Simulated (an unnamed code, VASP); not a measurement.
**One calculation of Ba2SeS, two programs**

Contents of POSCAR:

```
Ba2SeS
1.0
    2.3098706321      1.3336044313      7.5494506747
   -2.3098706321      1.3336044313      7.5494506747
    0.0000000000     -2.6672088625      7.5494506747
S Se Ba
1 1 2
Direct
    1.0000000000      0.0000000000      0.0000000000
    0.5000000000      0.5000000000      0.5000000000
    0.2526674855      0.2526674855      0.2526674855
    0.7473325145      0.7473325145      0.7473325145
```

INCAR.step1

```
PREC = Accurate
ENCUT = 520
ISMEAR = 0
SIGMA = 0.01
LREAL = False
LASPH = True
NELM = 80
NBANDS = 24
GGA = PE
ALGO = Normal
EDIFF = 1E-4
LWAVE = True
LCHARG = False
```

File INCAR.step2:

```
PREC = Accurate
ENCUT = 520
EDIFF = 1E-6
ISMEAR = 0
SIGMA = 0.01
LREAL = False
LASPH = True
NELM = 80
ALGO = Normal
ISIF = 2
LWAVE = False
LCHARG = False
METAGGA = R2SCAN
LMIXTAU = True
NBANDS = 24
ISTART = 1
```

File KPOINTS:

```
regular mesh
0
Gamma
  6 6 6
```

Input for the unnamed code:

```yaml
crystal:
  lattice:
    - [2.3098706321, 1.3336044313, 7.5494506747]
    - [-2.3098706321, 1.3336044313, 7.5494506747]
    - [0.0, -2.6672088625, 7.5494506747]
  atoms:
    - { symbol: S, position: [1.0, 0.0, 0.0] }
    - { symbol: Se, position: [0.5, 0.5, 0.5] }
    - { symbol: Ba, position: [0.2526674855, 0.2526674855, 0.2526674855] }
    - { symbol: Ba, position: [0.7473325145, 0.7473325145, 0.7473325145] }
kpoints:
  mp_grid: { grid: [6, 6, 6] }
  band_path:
    path:
      - [0.0, 0.0, 0.0]
      - [0.5, 0.5, 0.5]
      - [0.8125300398, 0.1874699602, 0.5]
      - [0.5, -0.1874699602, 0.1874699602]
      - [0.5, 0.0, 0.0]
      - [0.3437349801, -0.3437349801, 0.0]
      - [0.6562650199, 0.0, 0.3437349801]
      - [0.5, 0.0, 0.5]
      - [0.0, 0.5, 0.5]
    npoints: 1
hamiltonian:
  xc: r2scan
scf:
  occupations: { method: fixed }
  n_extra_bands: 5
output:
  forces: true
  stress: true
  eigenvalues: true
```

Alike in both runs: task single point; functional r2SCAN; k mesh 6 × 6 × 6; no spin polarisation.

|  | VASP | unnamed code |
| --- | --- | --- |
| version | VASP 6.6.1 | unnamed code |
| potentials or method | VASP PAW PBE potentials, release 64 (S, Se, Ba_sv) | plane waves, PAW |
| plane-wave cutoff (eV) | 520 | 500 |
| occupations | gaussian, width 0.01 eV | fixed |
| valence electrons in the cell | 32 | 42 |

|  | VASP | unnamed code | unnamed code less VASP |
| --- | --- | --- | --- |
| gap on the k mesh at the Fermi level (eV) | 2.35 | 2.43 | +0.082 |
| pressure (GPa) | 0.5 | 0.0 | -0.51 |

VASP's potentials were made for PBE, not for r2SCAN. VASP's potentials hold 32 valence electrons a cell and the unnamed code's 42, so a difference there can come from the potentials and not from the codes.

Neither program's run includes spin-orbit coupling.

Cost of the runs:

|  | unnamed code | VASP |
| --- | --- | --- |
| wall time | 9 s | not given |
| run on | 2 threads | 1 core |
| processor | Arm Neoverse V2 | Intel Xeon 6975P-C (Granite Rapids) |
| launch command | `dft run input.yaml --threads 2 --pin off --max-ram 2764MiB --backend cpu --events-out ev --progress --plain --runs-dir out` | `mpirun -np 1 vasp_std > vasp.out` |

Each time is that of a single run on a shared host, so it is rough. A run may also have computed things that aren't shown. The unnamed code was a development build. These times show the scale of the cost.
